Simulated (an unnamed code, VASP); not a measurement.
## Two plane-wave programs on ZnCd2Te3

Contents of INCAR:

```
SYSTEM = ZnCd2Te3
  PREC = Accurate
  ENCUT = 600
  EDIFF = 1E-6
  ISMEAR = 0
  SIGMA = 0.1
  LREAL = .FALSE.
  LASPH = .TRUE.
  NELM = 80
  ALGO = Normal
  ISIF = 3
  LWAVE = .FALSE.
  LCHARG = .FALSE.
  GGA = PE
  IBRION = 2
  NSW = 90
  EDIFFG = -0.04
```

The input KPOINTS:

```
regular mesh
0
G
  4 4 2
  0 0 0
```

File POSCAR:

```
ZnCd2Te3
1.0
    4.0575265500      0.0000000000      0.0000000000
    0.0000000000      4.0575265500      0.0000000000
    0.0000000000      0.0000000000     10.0872687900
Zn Cd Te
1 2 3
Direct
    0.0000000000      0.0000000000      0.0000000000
    0.5000000000      0.0000000000      0.5000000000
    0.0000000000      0.5000000000      0.5000000000
    0.5000000000      0.5000000000      0.6906662800
    0.5000000000      0.5000000000      0.3093337200
    0.5000000000      0.5000000000      0.0000000000
```

Input for the unnamed code:

```yaml
crystal:
  lattice:
    - [4.05752655, 0.0, 0.0]
    - [0.0, 4.05752655, 0.0]
    - [0.0, 0.0, 10.08726879]
  atoms:
    - { symbol: Zn, position: [0.0, 0.0, 0.0] }
    - { symbol: Cd, position: [0.5, 0.0, 0.5] }
    - { symbol: Cd, position: [0.0, 0.5, 0.5] }
    - { symbol: Te, position: [0.5, 0.5, 0.69066628] }
    - { symbol: Te, position: [0.5, 0.5, 0.30933372] }
    - { symbol: Te, position: [0.5, 0.5, 0.0] }
basis:
  ecutwfc: 420
kpoints:
  mp_grid: { grid: [4, 4, 2] }
hamiltonian:
  xc: pbe
scf:
  occupations: { method: gaussian, width: 0.1 }
  lower_state_search: "off"
output:
  forces: true
  stress: true
  eigenvalues: true
relax:
  adjacent_minimum: "off"
  f_tol: 0.04
  max_steps: 70
  cell: { stress_tol: 0.4 }
```

Alike in both runs: task relaxation of cell and atoms; functional PBE; k mesh 4 × 4 × 2; occupations gaussian, width 0.1 eV; no spin polarisation.

```csv
,VASP,unnamed code
version,VASP 6.6.1,unnamed code
potentials or method,"VASP PAW PBE potentials, release 64 (Zn, Cd, Te)","scalar-relativistic, plane waves, PAW"
plane-wave cutoff (eV),600,420
valence electrons in the cell,54,100
```

VASP gave:

```
gap on the k mesh at the Fermi level, each at its own relaxed structure (eV)  : none
relaxed volume (Å³/atom)                                                      : 32.44
relaxed length of the cell vector where the two differ most in proportion (Å) : 4.292
```

What did the unnamed code give for the same quantities?

gap on the k mesh at the Fermi level, each at its own relaxed structure (eV): none; relaxed volume (Å³/atom): 32.30; relaxed length of the cell vector where the two differ most in proportion (Å): 4.274.

A gap of «none» marks a metal or a gap that the smearing closes. VASP's potentials hold 54 valence electrons a cell and the unnamed code's 100, so a difference there can come from the potentials and not from the codes.

The k mesh is coarse, so the values compare programs but aren't converged. Neither program's run includes spin-orbit coupling. Noted on VASP's run: the volume moved by over 15 %.

Time and hardware:

- unnamed code: 54 s of wall time on 1 thread of an Arm Neoverse V1, started by `dft run input.yaml --threads 1 --pin off --max-ram 2560MiB --backend cpu --events-out ev --progress --plain --runs-dir out`.

Each time is that of a single run on a host shared with other jobs, which can slow it. The unnamed code's time covers its whole relaxation, of 5 steps. The unnamed code was a development build.
